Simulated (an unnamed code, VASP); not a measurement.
**CuO: VASP beside the unnamed code**

File INCAR:

```
SYSTEM = CuO
PREC = Accurate
ENCUT = 820
EDIFF = 1E-6
ISMEAR = -1
SIGMA = 0.05
LREAL = .FALSE.
LASPH = .TRUE.
NELM = 120
ALGO = Normal
ISIF = 2
LWAVE = .FALSE.
LCHARG = .FALSE.
GGA = B5
ALDAX = 1.0
AGGAX = 1.0
AGGAC = 1.0
ALDAC = 0.0
NBANDS = 33
GGA_COMPAT = .FALSE.
```

Contents of KPOINTS:

```
regular mesh
0
G
  10 10 5
  0 0 0
```

Contents of POSCAR:

```
CuO
1.0
    2.3101994985     -1.6881714891      0.0000000000
    2.3101994985      1.6881714891      0.0000000000
   -0.8385391614      0.0000000000      4.9895114286
Cu O
2 2
Direct
    0.5000000000      0.0000000000      0.5000000000
    0.0000000000      0.5000000000      0.0000000000
    0.4184000000      0.5816000000      0.7500000000
    0.5816000000      0.4184000000      0.2500000000
```

File input.yaml:

```yaml
crystal:
  lattice:
    - [2.3101994985, -1.6881714891, 0.0]
    - [2.3101994985, 1.6881714891, 0.0]
    - [-0.8385391614, 0.0, 4.9895114286]
  atoms:
    - { symbol: Cu, position: [0.5, 0.0, 0.5] }
    - { symbol: Cu, position: [0.0, 0.5, 0.0] }
    - { symbol: O, position: [0.4184, 0.5816, 0.75] }
    - { symbol: O, position: [0.5816, 0.4184, 0.25] }
hamiltonian:
  xc: blyp
  pseudopotentials: { kind: paw }
kpoints:
  mp_grid: { grid: [10, 10, 5] }
scf:
  occupations: { method: fermi_dirac, width: 0.05 }
output:
  forces: true
  stress: true
  eigenvalues: true
  write_density: true
  write_potential: true
  elf: true
  volumetric_format: npy
```

Alike in both runs: task single point; functional BLYP; k mesh 10 × 10 × 5; occupations fermi-dirac, width 0.05 eV; no spin polarisation.

|  | VASP | unnamed code |
| --- | --- | --- |
| version | VASP 6.6.1 | unnamed code |
| potentials or method | VASP PAW PBE potentials, release 64 (Cu_sv_GW, O) | unnamed-code PAW |
| plane-wave cutoff (eV) | 820 | 420 |
| valence electrons in the cell | 50 | 50 |

The unnamed code gave:

* gap on the k mesh at the Fermi level (eV): none
* pressure (GPa): 21.4
* traceless stress, the component that is largest in VASP (GPa): -2.42
* rms of the force components (eV/Å): 0.037

Estimate VASP's values.

gap on the k mesh at the Fermi level (eV): none; pressure (GPa): 21.1; traceless stress, the component that is largest in VASP (GPa): -2.47; rms of the force components (eV/Å): 0.022.

VASP's potentials were made for PBE, not for BLYP. Atom by atom the forces differ by 0.015 eV/Å (rms over components). A gap of «none» marks a metal or a gap that the smearing closes.

Cost of the runs:

- unnamed code: 6.3 s of wall time on 2 threads of an Arm Neoverse V1, started by `dft run input.yaml --threads 2 --pin off --max-ram 5120MiB --backend cpu --events-out ev --progress --plain --runs-dir out`.

Each run was timed once on a shared host, so it is rough. A time includes anything else that the run computed. The unnamed code was a development build. These times show the scale of the cost.
